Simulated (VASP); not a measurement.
# CdSe (F-43m) in VASP: single point with LDA

Aim: the single point of CdSe with LDA.

Everything below comes from runs of VASP 6.6.1. Logs are shortened: lines on timing, memory, paths and dates and some standing lists are left out, and cuts for length are marked.

### Step 1. The cell of the first run

Symmetry: F-43m, No. 216, cubic system. The conventional cell has a = 6.126 Å, b = 6.126 Å, c = 6.126 Å, α = 90.00°, β = 90.00°, γ = 90.00°. Cd (site symmetry -43m) has 4 Se at 2.65 Å within 3.5 Å. Within 3.5 Å of Se (site symmetry -43m) lie 4 Cd at 2.65 Å.

### Step 2. Single point, LDA (28.73 Å³/atom)

File INCAR:

```
SYSTEM = CdSe
PREC     = Accurate       ! precision mode
ENCUT    = 500            ! plane-wave cutoff, eV
EDIFF    = 1E-6           ! SCF threshold, eV
ISMEAR   = 0              ! smearing method
SIGMA    = 0.01           ! smearing width, eV
LREAL    = .False.        ! projectors in reciprocal space
LASPH    = .True.         ! aspherical terms in the spheres
NELM     = 120            ! most SCF steps
ALGO     = Normal         ! electronic algorithm
ISIF     = 2              ! what is computed and relaxed
LWAVE    = .False.        ! write WAVECAR
LCHARG   = .True.         ! write CHGCAR
LELF     = .True.         ! ELF
LVHAR    = .True.       
NBANDS   = 16             ! bands
GGA_COMPAT= .False.
```

File KPOINTS:

```
regular mesh
0
Gamma
  10 10 10
  0 0 0
```

File POSCAR:

```
CdSe
1.0
    0.0000000000      3.0628813868      3.0628813868
    3.0628813868      0.0000000000      3.0628813868
    3.0628813868      3.0628813868      0.0000000000
Cd Se
1 1
Direct
    0.0000000000      0.0000000000      0.0000000000
    0.2500000000      0.2500000000      0.2500000000
```

Potentials or basis: VASP PAW LDA potentials, release 64 (Cd, Se).

Started as:

```bash
$ cat potpaw_LDA.64/Cd/POTCAR potpaw_LDA.64/Se/POTCAR > POTCAR
$ mpirun -np 1 vasp_std > vasp.out
```

OUTCAR:

```text
SYSTEM = CdSe
   PREC = Accurate
   ENCUT = 500
   EDIFF = 1E-6
   ISMEAR = 0
   LREAL = .False.
   LASPH = .True.
   NELM = 120
   ISIF = 2

 ion  position               nearest neighbor table
   1  0.000  0.000  0.000-   2 2.65   2 2.65   2 2.65   2 2.65
   2  0.250  0.250  0.250-   1 2.65   1 2.65   1 2.65   1 2.65

  LATTYP: Found a face centered cubic cell.
 ALAT       =     6.1257627736

  Lattice vectors:

 A1 = (   0.0000000000,   3.0628813868,   3.0628813868)
 A2 = (   3.0628813868,   0.0000000000,   3.0628813868)
 A3 = (   3.0628813868,   3.0628813868,   0.0000000000)

Analysis of symmetry for initial positions (statically):
=====================================================================
 Subroutine PRICEL returns:
 Original cell was already a primitive cell.

 Routine SETGRP: Setting up the symmetry group for a
 face centered cubic supercell.

 Subroutine GETGRP returns: Found 24 space group operations
 (whereof 24 operations were pure point group operations)
 out of a pool of 48 trial point group operations.

The static configuration has the point symmetry T_d .

Analysis of symmetry for dynamics (positions and initial velocities):
=====================================================================
 Subroutine PRICEL returns:
 Original cell was already a primitive cell.

 Routine SETGRP: Setting up the symmetry group for a
 face centered cubic supercell.

 Subroutine GETGRP returns: Found 24 space group operations
 (whereof 24 operations were pure point group operations)
 out of a pool of 48 trial point group operations.

The dynamic configuration has the point symmetry T_d .

 Subroutine INISYM returns: Found 24 space group operations
 (whereof 24 operations are pure point group operations),
 and found     1 'primitive' translations

----------------------------------------------------------------------------------------

                                     Primitive cell

  volume of cell :      57.4673

  direct lattice vectors                    reciprocal lattice vectors
     0.000000000  3.062881387  3.062881387    -0.163244976  0.163244976  0.163244976
     3.062881387  0.000000000  3.062881387     0.163244976 -0.163244976  0.163244976
     3.062881387  3.062881387  0.000000000     0.163244976  0.163244976 -0.163244976

  length of vectors
     4.331568397  4.331568397  4.331568397     0.282748593  0.282748593  0.282748593

  position of ions in fractional coordinates (direct lattice)
     0.000000000  0.000000000  0.000000000
     0.250000000  0.250000000  0.250000000

  ion indices of the primitive-cell ions
   primitive index   ion index
                 1           1
                 2           2

----------------------------------------------------------------------------------------

 KPOINTS: regular mesh

Automatic generation of k-mesh.
 Grid dimensions read from file:
 generate k-points for:   10   10   10

 Generating k-lattice:

  Cartesian coordinates                     Fractional coordinates (reciprocal lattice)
    -0.016324498  0.016324498  0.016324498     0.100000000  0.000000000  0.000000000
     0.016324498 -0.016324498  0.016324498     0.000000000  0.100000000  0.000000000
     0.016324498  0.016324498 -0.016324498     0.000000000  0.000000000  0.100000000

  Length of vectors
     0.028274859  0.028274859  0.028274859

  Shift w.r.t. Gamma in fractional coordinates (k-lattice)
     0.000000000  0.000000000  0.000000000

 Subroutine IBZKPT returns following result:
 ===========================================

 Found     47 irreducible k-points:

 Following reciprocal coordinates:
            Coordinates               Weight
  0.000000  0.000000  0.000000      1.000000
  0.100000  0.000000  0.000000      8.000000
  0.200000  0.000000  0.000000      8.000000
  0.300000  0.000000  0.000000      8.000000
  0.400000  0.000000  0.000000      8.000000
  0.500000  0.000000  0.000000      4.000000
[... 16 lines left out ...]
  0.300000  0.300000  0.000000      6.000000
  0.400000  0.300000  0.000000     24.000000
 [... further k-points ...]
   k-points           NKPTS =     47   k-points in BZ     NKDIM =     47   number of bands    NBANDS=     16
   number of dos      NEDOS =    301   number of ions     NIONS =      2
   total plane-waves  NPLWV =  32768
   dimension x,y,z NGX =    32 NGY =   32 NGZ =   32
   dimension x,y,z NGXF=    64 NGYF=   64 NGZF=   64
   ions per type =               1   1
   NGX,Y,Z   is equivalent  to a cutoff of  12.28, 12.28, 12.28 a.u.
   NGXF,Y,Z  is equivalent  to a cutoff of  24.56, 24.56, 24.56 a.u.
 SYSTEM =  CdSe
   PREC   = accura    normal or accurate (medium, high low for compatibility)
   ISTART =      0    job   : 0-new  1-cont  2-samecut
   ICHARG =      2    charge: 1-file 2-atom 10-const
   ISPIN  =      1    spin polarized calculation?
   LNONCOLLINEAR =      F non collinear calculations
   LSORBIT =      F    spin-orbit coupling
   LASPH  =      T    aspherical Exc in radial PAW
   ENCUT  =  500.0 eV  36.75 Ry    6.06 a.u.   7.90  7.90  7.90*2*pi/ulx,y,z
   NELM   =    120;   NELMIN=  2; NELMDL= -5     # of ELM steps
   EDIFF  = 0.1E-05   stopping-criterion for ELM
   LREAL  =      F    real-space projection
[... 7 lines left out ...]
   TEBEG  =    0.0;   TEEND  =   0.0 temperature during run
   PSTRESS=    0.0 pullay stress
   NELECT =      18.0000    total number of electrons
   NUPDOWN=      -1.0000    fix difference up-down
   EMIN   =  10.00;   EMAX   =-10.00  energy-range for DOS
   EFERMI =   0.00;   METHOD = LEGACY
   ISMEAR =     0;   SIGMA  =   0.01  broadening in eV -4-tet -1-fermi 0-gaus
   EFERMI_NEDOS =   21; number of points for ismear=-14 and -15
   IALGO  =     38    algorithm
   IMIX   =      4    mixing-type and parameters
     AMIX     =   0.40;   BMIX     =  1.00
     AMIX_MAG =   1.60;   BMIX_MAG =  1.00
  volume/ion in A,a.u.               =      28.73       193.90
  Fermi-wavevector in a.u.,A,eV,Ry     =   1.111797  2.100992 16.818060  1.236093
  Thomas-Fermi vector in A             =   2.248364
   LORBIT       =      0    0 simple, 1 ext, 2 COOP (PROOUT), +10 PAW based schemes
   GGA     = CA    functional components
   LHFCALC =     F    Hartree Fock is set to
   AEXX    =    0.0000 exact exchange contribution
   IVDW    =     0    specifies the selected vdW correction
   LEPSILON=     F    determine dielectric tensor
   LRPA    =     F    only Hartree local field effects (RPA)
 non-spin polarized calculation
 Gauss-broadening in eV      SIGMA  =   0.01
  energy-cutoff  :      500.00
  volume of cell :       57.47
 maximum number of plane-waves:      1476
   NGX = 15   NGY = 15   NGZ = 15

 number of electron      18.0000005 magnetization

 Free energy of the ion-electron system (eV)
  ---------------------------------------------------
  ext. energy  EPLUGINS =         0.00000000
  ---------------------------------------------------
  free energy    TOTEN  =        -6.73947376 eV

  energy without entropy =       -6.73947376  energy(sigma->0) =       -6.73947376

 E-fermi :   0.7551     XC(G=0):  -9.1968

 val. band max:        0.6385352971   @ k =   0.0000   0.0000   0.0000
 cond. band min:       0.9585054816   @ k =   0.0000   0.0000   0.0000
 fundamental gap:      0.3199701845
 Fermi energy:         0.7551373677

 k-point     1 :       0.0000    0.0000    0.0000
  band No.  band energies     occupation
      1     -11.8902      2.00000
      2      -7.2394      2.00000
      3      -7.2394      2.00000
      4      -7.2394      2.00000
      5      -6.8825      2.00000
      6      -6.8825      2.00000
[... 8 lines left out ...]
     15      11.6783      0.00000
     16      11.6783      0.00000

 k-point     2 :       0.1000    0.0000    0.0000
  band No.  band energies     occupation
      1     -11.8564      2.00000
      2      -7.2286      2.00000
      3      -7.2286      2.00000
      4      -7.2106      2.00000
      5      -6.8832      2.00000
      6      -6.8832      2.00000
[... 8 lines left out ...]
     15      11.0212      0.00000
     16      11.0212      0.00000

 k-point     3 :       0.2000    0.0000    0.0000
  band No.  band energies     occupation
      1     -11.7670      2.00000
      2      -7.2021      2.00000
      3      -7.2021      2.00000
      4      -7.1154      2.00000
      5      -6.8828      2.00000
      6      -6.8828      2.00000
[... 8 lines left out ...]
     15      10.5733      0.00000
     16      10.7176      0.00000

 k-point     4 :       0.3000    0.0000    0.0000
  band No.  band energies     occupation
      1     -11.6552      2.00000
      2      -7.1737      2.00000
      3      -7.1737      2.00000
      4      -6.9418      2.00000
      5      -6.8767      2.00000
      6      -6.8767      2.00000
[... 8 lines left out ...]
     15      10.8217      0.00000
     16      10.8217      0.00000

 k-point     5 :       0.4000    0.0000    0.0000
  band No.  band energies     occupation
      1     -11.5640      2.00000
      2      -7.1555      2.00000
      3      -7.1555      2.00000
      4      -6.8660      2.00000
      5      -6.8660      2.00000
      6      -6.7232      2.00000
[... 8 lines left out ...]
     15      11.7307      0.00000
     16      11.7307      0.00000

 k-point     6 :       0.5000    0.0000    0.0000
  band No.  band energies     occupation
      1     -11.5290      2.00000
      2      -7.1498      2.00000
      3      -7.1498      2.00000
      4      -6.8603      2.00000
      5      -6.8603      2.00000
      6      -6.6067      2.00000
[... 8 lines left out ...]
     15      12.6218      0.00000
     16      12.6218      0.00000

 k-point     7 :       0.1000    0.1000    0.0000
  band No.  band energies     occupation
      1     -11.8451      2.00000
      2      -7.2185      2.00000
      3      -7.2185      2.00000
      4      -7.2141      2.00000
      5      -6.8899      2.00000
      6      -6.8771      2.00000
[... 8 lines left out ...]
     15      10.9070      0.00000
     16      11.7655      0.00000

 k-point     8 :       0.2000    0.1000    0.0000
  band No.  band energies     occupation
      1     -11.7743      2.00000
      2      -7.2013      2.00000
      3      -7.1913      2.00000
      4      -7.1435      2.00000
      5      -6.8946      2.00000
      6      -6.8722      2.00000
[... 8 lines left out ...]
     15      11.4363      0.00000
     16      11.5852      0.00000

 k-point     9 :       0.3000    0.1000    0.0000
  band No.  band energies     occupation
      1     -11.6701      2.00000
      2      -7.1760      2.00000
      3      -7.1609      2.00000
      4      -7.0036      2.00000
      5      -6.8843      2.00000
      6      -6.8658      2.00000
[... 8 lines left out ...]
     15      11.2728      0.00000
     16      11.4673      0.00000
[... 172 lines left out ...]
 k-point    19 :       0.5000    0.2000    0.0000
  band No.  band energies     occupation
      1     -11.4910      2.00000
      2      -7.1231      2.00000
      3      -7.0930      2.00000
      4      -6.9204      2.00000
      5      -6.8539      2.00000
      6      -6.5836      2.00000
[... 8 lines left out ...]
     15      12.6919      0.00000
     16      12.7919      0.00000

 k-point    20 :      -0.4000    0.2000    0.0000
  band No.  band energies     occupation
      1     -11.4839      2.00000
      2      -7.1229      2.00000
      3      -7.1005      2.00000
      4      -6.8947      2.00000
      5      -6.8699      2.00000
      6      -6.5443      2.00000
[... 8 lines left out ...]
     15      11.4722      0.00000
     16      12.5398      0.00000

 k-point    21 :      -0.3000    0.2000    0.0000
  band No.  band energies     occupation
      1     -11.5322      2.00000
      2      -7.1283      2.00000
      3      -7.1232      2.00000
      4      -6.8921      2.00000
      5      -6.8884      2.00000
      6      -6.6810      2.00000
[... 8 lines left out ...]
     15      11.5413      0.00000
     16      12.8955      0.00000

 k-point    22 :      -0.2000    0.2000    0.0000
  band No.  band energies     occupation
      1     -11.6175      2.00000
      2      -7.1571      2.00000
      3      -7.1443      2.00000
      4      -6.9416      2.00000
      5      -6.8968      2.00000
      6      -6.8262      2.00000
[... 8 lines left out ...]
     15      11.6513      0.00000
     16      12.7452      0.00000

 k-point    23 :       0.3000    0.3000    0.0000
  band No.  band energies     occupation
      1     -11.5792      2.00000
      2      -7.0849      2.00000
      3      -7.0849      2.00000
      4      -7.0540      2.00000
      5      -6.8458      2.00000
      6      -6.8439      2.00000
[... 8 lines left out ...]
     15      12.4065      0.00000
     16      14.1727      0.00000

 k-point    24 :       0.4000    0.3000    0.0000
  band No.  band energies     occupation
      1     -11.5082      2.00000
      2      -7.0798      2.00000
      3      -7.0540      2.00000
      4      -7.0096      2.00000
      5      -6.8401      2.00000
      6      -6.7285      2.00000
[... 8 lines left out ...]
     15      12.7906      0.00000
     16      14.0244      0.00000

 [... further k-points ...]

------------------------ aborting loop because EDIFF is reached ----------------------------------------

  FORCE on cell =-STRESS in cart. coord.  units (eV):
  Direction    XX          YY          ZZ          XY          YZ          ZX
  --------------------------------------------------------------------------------------
  -------------------------------------------------------------------------------------
  Total       -0.9241621     -0.9241621     -0.9241621     -0.0000000      0.0000000      0.0000000
  in kB      -25.7654780    -25.7654780    -25.7654780     -0.0000000      0.0000000      0.0000000
  external PRESSURE =     -25.7654780 kB  Pullay stress =       0.0000000 kB

 VOLUME and BASIS-vectors are now :
 -----------------------------------------------------------------------------
  energy-cutoff  :      500.00
  volume of cell :       57.47
      direct lattice vectors                 reciprocal lattice vectors
     0.000000000  3.062881387  3.062881387    -0.163244976  0.163244976  0.163244976
     3.062881387  0.000000000  3.062881387     0.163244976 -0.163244976  0.163244976
     3.062881387  3.062881387  0.000000000     0.163244976  0.163244976 -0.163244976

 POSITION                                       TOTAL-FORCE (eV/Angst)
 -----------------------------------------------------------------------------------
      0.00000      0.00000      0.00000         0.000000     -0.000000     -0.000000
      1.53144      1.53144      1.53144        -0.000000      0.000000      0.000000
 -----------------------------------------------------------------------------------
    total drift:                               -0.000000     -0.000000      0.000000

  FREE ENERGIE OF THE ION-ELECTRON SYSTEM (eV)
  ---------------------------------------------------
  free  energy   TOTEN  =        -6.7394737639 eV

  energy  without entropy=       -6.7394737639  energy(sigma->0) =       -6.73947376
```

Wall time 23 s (1 thread of Intel Xeon (Emerald Rapids), shared host); peak memory 0.18 GiB.

What came out:

```yaml
Free_energy: -6.7395 eV
Pressure: -2.6 GPa
Band_gap_on_the_k_mesh: 0.32 eV
```

Levels at points of the mesh, in eV from the valence-band top:
```csv
k point,band 7,band 8,band 9,band 10,band 11,band 12
"(0.00, 0.00, 0.00)",0.00,0.00,0.00,0.32,5.80,5.80
"(0.50, 0.00, 0.00)",-4.35,-0.73,-0.73,2.17,6.31,6.31
"(0.50, 0.50, 0.00)",-4.07,-1.81,-1.81,2.97,3.59,8.78
```

Caveat: semilocal functionals underestimate gaps, and a narrow one can read as zero.
